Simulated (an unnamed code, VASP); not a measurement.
**Cu in VASP and in the unnamed code**

```
Cu
1.0
    -1.44279    1.44279    1.37608
     1.44279   -1.44279    1.37608
     1.44279    1.44279   -1.37608
Cu
1
Direct
  0.00000 0.00000 0.00000
```

Alike in both runs: task single point; functional r2SCAN; k mesh 20 × 20 × 20; occupations methfessel-paxton of order 1, width 0.2 eV; no spin polarisation.

|  | VASP | unnamed code |
| --- | --- | --- |
| version | VASP 6.6.1 | unnamed code |
| potentials or method | VASP PAW PBE potentials, release 64 (Cu) | scalar-relativistic, plane waves, PAW |
| plane-wave cutoff (eV) | 520 | 500 |
| valence electrons in the cell | 11 | 19 |

The unnamed code gave:

* gap on the k mesh at the Fermi level (eV): none
* pressure (GPa): 0.3
* traceless stress, the component that is largest in VASP (GPa): -0.23

Question: Estimate VASP's values.

Answer: gap on the k mesh at the Fermi level (eV): none; pressure (GPa): 0.9; traceless stress, the component that is largest in VASP (GPa): -0.29.

VASP's potentials were made for PBE, not for r2SCAN. A gap of «none» marks a metal or a gap that the smearing closes. The functional is the same, so the differences come from potentials, cutoffs and numerics. VASP's potentials hold 11 valence electrons a cell and the unnamed code's 19, so a difference there can come from the potentials and not from the codes.

Time and hardware:

|  | VASP | unnamed code |
| --- | --- | --- |
| wall time | not given | 4 s |
| run on | 1 core | 1 thread |
| processor | Intel Xeon Platinum 8488C (Sapphire Rapids) | AMD EPYC 9R45 (Zen 5) |
| launch command | `mpirun -np 1 vasp_std > vasp.out` | `dft run input.yaml --threads 1 --pin off --max-ram 2560MiB --backend cpu --events-out ev --progress --plain --runs-dir out` |

Each run was timed once on a shared host, so it is rough. A time includes anything else that the run computed. The unnamed code was a development build. These times show the scale of the cost.
